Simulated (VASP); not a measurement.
# C8N in VASP: single point with PBE+D3(BJ)

Aim: the single point of C8N with PBE+D3(BJ).

All numbers are computed with VASP 6.6.1; they aren't measurements. Logs are shortened: lines on timing, memory, paths and dates and some standing lists are left out, and cuts for length are marked.

## Step 1: The cell of the first run

The cell holds a slab with vacuum, 18 atoms: a = 4.930 Å, b = 4.413 Å, c = 23.615 Å, α = 90.00°, β = 90.00°, γ = 90.11°.

## Step 2: Single point, PBE+D3(BJ)

INCAR reads:

```
PREC = Accurate ; ENCUT = 520
EDIFF = 1E-7 ; ISMEAR = 0
SIGMA = 0.05 ; LREAL = Auto
LASPH = True ; NELM = 80
ALGO = Normal ; ISIF = 2
LWAVE = False ; LCHARG = True
LDIPOL = True ; IDIPOL = 3
DIPOL = 0.5 0.5 0.314 ; GGA = PE
IVDW = 12 ; LELF = True
LVHAR = True ; LVACPOTAV = True
NBANDS = 52
```

KPOINTS reads:

```
Automatic mesh
0
Gamma
  6 6 1
```

POSCAR reads:

```
C8N
1.0
    4.9298867130      0.0000000000      0.0000000000
   -0.0081547558      4.4132984516      0.0000000000
    0.0000000000      0.0000000000     23.6150337471
C N
16 2
Direct
    0.3745684085      0.7405378974      0.1693836241
    0.8745684085      0.7405378974      0.1693836241
    0.1243974091      0.6365956441      0.1924179608
    0.6243974091      0.6365956441      0.1924179608
    0.1240513173      0.4291046681      0.2385492690
    0.6240513173      0.4291046681      0.2385492690
    0.3738803179      0.3251624149      0.2615836057
    0.8738803179      0.3251624149      0.2615836057
    0.3735338584      0.1126520408      0.3077166148
    0.8735338584      0.1126520408      0.3077166148
    0.1233638388      0.0072945126      0.3296949545
    0.6233638388      0.0072945126      0.3296949545
    0.1229920122      0.7810454900      0.3756054437
    0.6229920122      0.7810454900      0.3756054437
    0.3728273188      0.6826774530      0.3944535437
    0.8728273188      0.6826774530      0.3944535437
    0.6228273188      1.4326774530      0.5299604430
    0.6228273188      1.4326774530      0.5765409397
```

Potentials or basis: VASP PAW PBE potentials, release 64 (C, N).

Command:

```sh
> cat potpaw_PBE.64/C/POTCAR potpaw_PBE.64/N/POTCAR > POTCAR
> mpirun -np 1 vasp_std > vasp.out
```

OUTCAR:

```text
PREC = Accurate
   ENCUT = 520
   EDIFF = 1E-7
   ISMEAR = 0
   LREAL = Auto
   LASPH = True
   NELM = 80
   ISIF = 2
   GGA = PE
   IVDW = 12
 IVDW          = 12

 ion  position               nearest neighbor table
   1  0.375  0.741  0.169-   3 1.42   4 1.42
   2  0.875  0.741  0.169-   4 1.42   3 1.42
   3  0.124  0.637  0.192-   1 1.42   2 1.42   5 1.42
   4  0.624  0.637  0.192-   2 1.42   1 1.42   6 1.42
   5  0.124  0.429  0.239-   8 1.42   7 1.42   3 1.42
   6  0.624  0.429  0.239-   7 1.42   8 1.42   4 1.42
   7  0.374  0.325  0.262-   6 1.42   5 1.42   9 1.44
   8  0.874  0.325  0.262-   5 1.42   6 1.42  10 1.44
   9  0.374  0.113  0.308-  11 1.42  12 1.42   7 1.44
  10  0.874  0.113  0.308-  12 1.42  11 1.42   8 1.44
  11  0.123  0.007  0.330-   9 1.42  10 1.42  13 1.47
  12  0.623  0.007  0.330-  10 1.42   9 1.42  14 1.47
  13  0.123  0.781  0.376-  15 1.38  16 1.38  11 1.47
  14  0.623  0.781  0.376-  16 1.38  15 1.38  12 1.47
  15  0.373  0.683  0.394-  13 1.38  14 1.38
  16  0.873  0.683  0.394-  14 1.38  13 1.38
  17  0.623  0.433  0.530-  18 1.10
  18  0.623  0.433  0.577-  17 1.10

  Warning from LATTYP: Monoclinic adjustment (A1->A3, A2->A1, A3->A2)!
  LATTYP: Found a simple monoclinic cell.
 ALAT       =     4.4133059856
 B/A-ratio  =     5.3508716196
 C/A-ratio  =     1.1170507391
 COS(beta)  =    -0.0018477658

  Lattice vectors:

 A1 = (  -0.0081547558,   4.4132984516,   0.0000000000)
 A2 = (   0.0000000000,   0.0000000000,  23.6150337471)
 A3 = (   4.9298867130,   0.0000000000,   0.0000000000)

Analysis of symmetry for initial positions (statically):
=====================================================================
 Subroutine PRICEL returns:
 Original cell was already a primitive cell.

 Routine SETGRP: Setting up the symmetry group for a
 simple monoclinic supercell.

 Subroutine GETGRP returns: Found  1 space group operations
 (whereof  1 operations were pure point group operations)
 out of a pool of  4 trial point group operations.

The static configuration has the point symmetry C_1 .

Analysis of symmetry for dynamics (positions and initial velocities):
=====================================================================
 Subroutine PRICEL returns:
 Original cell was already a primitive cell.

 Routine SETGRP: Setting up the symmetry group for a
 simple monoclinic supercell.

 Subroutine GETGRP returns: Found  1 space group operations
 (whereof  1 operations were pure point group operations)
 out of a pool of  4 trial point group operations.

The dynamic configuration has the point symmetry C_1 .

 Subroutine INISYM returns: Found  1 space group operations
 (whereof  1 operations are pure point group operations),
 and found     1 'primitive' translations

----------------------------------------------------------------------------------------

                                     Primitive cell

  volume of cell :     513.7937

  direct lattice vectors                    reciprocal lattice vectors
     4.929886713  0.000000000  0.000000000     0.202844418  0.000374810  0.000000000
    -0.008154756  4.413298452  0.000000000     0.000000000  0.226587894  0.000000000
     0.000000000  0.000000000 23.615033747     0.000000000  0.000000000  0.042345906

  length of vectors
     4.929886713  4.413305986 23.615033747     0.202844764  0.226587894  0.042345906

  position of ions in fractional coordinates (direct lattice)
     0.374568408  0.740537897  0.169383624
     0.874568408  0.740537897  0.169383624
     0.124397409  0.636595644  0.192417961
     0.624397409  0.636595644  0.192417961
     0.124051317  0.429104668  0.238549269
     0.624051317  0.429104668  0.238549269
[... 10 lines left out ...]
     0.622827319  0.432677453  0.529960443
     0.622827319  0.432677453  0.576540940

  ion indices of the primitive-cell ions
   primitive index   ion index
                 1           1
                 2           2
                 3           3
                 4           4
                 5           5
                 6           6
[... 10 lines left out ...]
                17          17
                18          18

----------------------------------------------------------------------------------------

 KPOINTS: Automatic mesh

Automatic generation of k-mesh.
 Grid dimensions read from file:
 generate k-points for:    6    6    1

 Generating k-lattice:

  Cartesian coordinates                     Fractional coordinates (reciprocal lattice)
     0.033807403  0.000062468  0.000000000     0.166666667  0.000000000  0.000000000
     0.000000000  0.037764649  0.000000000     0.000000000  0.166666667  0.000000000
     0.000000000  0.000000000  0.042345906     0.000000000  0.000000000  1.000000000

  Length of vectors
     0.033807461  0.037764649  0.042345906

  Shift w.r.t. Gamma in fractional coordinates (k-lattice)
     0.000000000  0.000000000  0.000000000

 Subroutine IBZKPT returns following result:
 ===========================================

 Found     20 irreducible k-points:

 Following reciprocal coordinates:
            Coordinates               Weight
  0.000000  0.000000  0.000000      1.000000
  0.166667  0.000000  0.000000      2.000000
  0.333333 -0.000000  0.000000      2.000000
  0.500000 -0.000000  0.000000      1.000000
  0.000000  0.166667  0.000000      2.000000
  0.166667  0.166667  0.000000      2.000000
[... 12 lines left out ...]
  0.333333  0.500000  0.000000      2.000000
  0.500000  0.500000  0.000000      1.000000
   k-points           NKPTS =     20   k-points in BZ     NKDIM =     20   number of bands    NBANDS=     52
   number of dos      NEDOS =    301   number of ions     NIONS =     18
   total plane-waves  NPLWV = 259200
   dimension x,y,z NGX =    40 NGY =   36 NGZ =  180
   dimension x,y,z NGXF=    80 NGYF=   72 NGZF=  360
   ions per type =              16   2
   NGX,Y,Z   is equivalent  to a cutoff of  13.49, 13.56, 12.67 a.u.
   NGXF,Y,Z  is equivalent  to a cutoff of  26.98, 27.12, 25.34 a.u.
 SYSTEM =  unknown system
   PREC   = accura    normal or accurate (medium, high low for compatibility)
   ISTART =      0    job   : 0-new  1-cont  2-samecut
   ICHARG =      2    charge: 1-file 2-atom 10-const
   ISPIN  =      1    spin polarized calculation?
   LNONCOLLINEAR =      F non collinear calculations
   LSORBIT =      F    spin-orbit coupling
   LASPH  =      T    aspherical Exc in radial PAW
   ENCUT  =  520.0 eV  38.22 Ry    6.18 a.u.   9.17  8.21 43.91*2*pi/ulx,y,z
   NELM   =     80;   NELMIN=  2; NELMDL= -5     # of ELM steps
   EDIFF  = 0.1E-06   stopping-criterion for ELM
   LREAL  =      T    real-space projection
   EDIFFG = 0.1E-05   stopping-criterion for IOM
   NSW    =      0    number of steps for IOM
   IBRION =     -1    ionic relax: 0-MD 1-quasi-New 2-CG
   NFREE  =      0    steps in history (QN), initial steepest desc. (CG)
   ISIF   =      2    stress and relaxation
   ISYM   =      2    0-nonsym 1-usesym 2-fastsym
   POTIM  = 0.5000    time-step for ionic-motion
   TEBEG  =    0.0;   TEEND  =   0.0 temperature during run
   PSTRESS=    0.0 pullay stress
   NELECT =      74.0000    total number of electrons
   NUPDOWN=      -1.0000    fix difference up-down
   EMIN   =  10.00;   EMAX   =-10.00  energy-range for DOS
   EFERMI =   0.00;   METHOD = LEGACY
   ISMEAR =     0;   SIGMA  =   0.05  broadening in eV -4-tet -1-fermi 0-gaus
   EFERMI_NEDOS =   21; number of points for ismear=-14 and -15
   IALGO  =     38    algorithm
   IMIX   =      4    mixing-type and parameters
     AMIX     =   0.40;   BMIX     =  1.00
     AMIX_MAG =   1.60;   BMIX_MAG =  1.00
  volume/ion in A,a.u.               =      28.54       192.63
  Fermi-wavevector in a.u.,A,eV,Ry     =   0.858135  1.621641 10.019280  0.736396
  Thomas-Fermi vector in A             =   1.975294
   LORBIT       =      0    0 simple, 1 ext, 2 COOP (PROOUT), +10 PAW based schemes
   GGA     = PE    functional components
   LHFCALC =     F    Hartree Fock is set to
   AEXX    =    0.0000 exact exchange contribution
   IVDW    =    12    specifies the selected vdW correction
   LEPSILON=     F    determine dielectric tensor
   LRPA    =     F    only Hartree local field effects (RPA)
 non-spin polarized calculation
 Gauss-broadening in eV      SIGMA  =   0.05
  energy-cutoff  :      520.00
  volume of cell :      513.79
 maximum number of plane-waves:     13888
 NGX is ok and might be reduce to    40

 dipolmoment           0.000000      0.000000      0.006460 electrons x Angstroem

 number of electron      74.0000005 magnetization

 dipolmoment           0.000000      0.000000     -0.065143 electrons x Angstroem

 Free energy of the ion-electron system (eV)
  ---------------------------------------------------
  ext. energy  EPLUGINS =         0.00000000
  ---------------------------------------------------
  free energy    TOTEN  =      -151.03624092 eV

  energy without entropy =     -151.01311772  energy(sigma->0) =     -151.02467932

 E-fermi :  -2.8687     XC(G=0):  -4.1985

 val. band max:       -2.8741067151   @ k =   0.5000  -0.0000   0.0000
 cond. band min:      -2.8673265865   @ k =   0.5000   0.1667   0.0000
 fundamental gap:      0.0067801287
 Fermi energy:        -2.8686983490

 k-point     1 :       0.0000    0.0000    0.0000
  band No.  band energies     occupation
      1     -25.6883      2.00000
      2     -21.9193      2.00000
      3     -20.7875      2.00000
      4     -19.1471      2.00000
      5     -17.6658      2.00000
      6     -17.6334      2.00000
[... 41 lines left out ...]
     48       2.6185      0.00000
     49       2.9699      0.00000

 k-point     2 :       0.1667    0.0000    0.0000
  band No.  band energies     occupation
      1     -25.6881      2.00000
      2     -21.7962      2.00000
      3     -20.6674      2.00000
      4     -19.0321      2.00000
      5     -18.9057      2.00000
      6     -17.8667      2.00000
[... 41 lines left out ...]
     48       2.7211      0.00000
     49       3.0795      0.00000

 k-point     3 :       0.3333   -0.0000    0.0000
  band No.  band energies     occupation
      1     -25.6878      2.00000
      2     -21.4280      2.00000
      3     -20.3080      2.00000
      4     -19.9730      2.00000
      5     -18.8912      2.00000
      6     -18.6888      2.00000
[... 41 lines left out ...]
     48       2.9598      0.00000
     49       3.3563      0.00000

 k-point     4 :       0.5000   -0.0000    0.0000
  band No.  band energies     occupation
      1     -25.6876      2.00000
      2     -20.8207      2.00000
      3     -20.8154      2.00000
      4     -19.7154      2.00000
      5     -19.7109      2.00000
      6     -18.1234      2.00000
[... 769 lines left out ...]
     48       3.4377      0.00000
     49       4.2605      0.00000

 k-point    19 :       0.3333    0.5000    0.0000
  band No.  band energies     occupation
      1     -25.6844      2.00000
      2     -21.2264      2.00000
      3     -20.3315      2.00000
      4     -19.7900      2.00000
      5     -18.9132      2.00000
      6     -18.8503      2.00000
[... 41 lines left out ...]
     48       3.7728      0.00000
     49       4.5389      0.00000

 k-point    20 :       0.5000    0.5000    0.0000
  band No.  band energies     occupation
      1     -25.6843      2.00000
      2     -20.6270      2.00000
      3     -20.6215      2.00000
      4     -19.7382      2.00000
      5     -19.7336      2.00000
      6     -18.2775      2.00000
[... 41 lines left out ...]
     48       4.3108      0.00000
     49       4.7843      0.00000
 [bands above 49 left out]

------------------------ aborting loop because EDIFF is reached ----------------------------------------

 Edisp (eV)   -1.94266

 E8    (eV) :    -0.5702

  FORCE on cell =-STRESS in cart. coord.  units (eV):
  Direction    XX          YY          ZZ          XY          YZ          ZX
  --------------------------------------------------------------------------------------
  -------------------------------------------------------------------------------------
  Total       2.57391    -0.17338     1.87296    -0.00170    -0.20822     0.00582
  in kB       8.02631    -0.54065     5.84050    -0.00530    -0.64930     0.01815
  external pressure =        4.44 kB  Pullay stress =        0.00 kB

 VOLUME and BASIS-vectors are now :
 -----------------------------------------------------------------------------
  energy-cutoff  :      520.00
  volume of cell :      513.79
      direct lattice vectors                 reciprocal lattice vectors
     4.929886713  0.000000000  0.000000000     0.202844418  0.000374810  0.000000000
    -0.008154756  4.413298452  0.000000000     0.000000000  0.226587894  0.000000000
     0.000000000  0.000000000 23.615033747     0.000000000  0.000000000  0.042345906

 POSITION                                       TOTAL-FORCE (eV/Angst)
 -----------------------------------------------------------------------------------
      1.84054      3.26821      4.00000        -0.007643     -1.165935      1.519775
      4.30548      3.26821      4.00000         0.009536     -1.165956      1.519763
      0.60807      2.80949      4.54396        -0.000036      1.858215     -2.295359
      3.07302      2.80949      4.54396        -0.000042      1.871252     -2.310927
      0.60806      1.89377      5.63335         0.002614     -0.839806      0.989394
      3.07300      1.89377      5.63335         0.002627     -0.842142      0.989064
[... 10 lines left out ...]
      3.06694      1.90953     12.51503        -0.000138     -0.004194     -2.188408
      3.06694      1.90953     13.61503        -0.000440      0.006850      2.123449
 -----------------------------------------------------------------------------------
    total drift:                                0.003637     -0.002864      0.016463

  FREE ENERGIE OF THE ION-ELECTRON SYSTEM (eV)
  ---------------------------------------------------
  free  energy   TOTEN  =      -152.9789011515 eV

  energy  without entropy=     -152.9557779513  energy(sigma->0) =     -152.96733955

 vacuum level on the upper side and lower side of the slab         2.929         3.470
```

It took 18 min on 1 thread of AMD EPYC 9R45 (Zen 5), shared host; peak memory 0.69 GiB.

Results:

| Item | Value |
| --- | --- |
| Free energy | -152.9789 eV |
| Largest force | 2.974 eV/Å |
| Band gap on the k mesh | zero (bands 37 and 38 overlap by 0.04 eV) |
| Dispersion energy per atom | -0.108 eV |

Forces on the atoms (eV/Å):
```
C   -0.008 -1.166  1.520
C    0.010 -1.166  1.520
C    0.000  1.858 -2.295
C    0.000  1.871 -2.311
C    0.003 -0.840  0.989
C    0.003 -0.842  0.989
C    0.003  0.156 -0.211
C    0.001  0.156 -0.211
C   -0.025 -0.026  0.000
C    0.015 -0.026  0.000
C    0.000  0.048 -0.054
C    0.001  0.026 -0.029
C   -0.005  0.032 -0.016
C   -0.005 -0.111  0.145
C   -0.071  0.013  0.014
C    0.080  0.013  0.014
N    0.000 -0.004 -2.188
N    0.000  0.007  2.123
```

Caveat: the standard files for N, O and F lose accuracy on very short bonds.
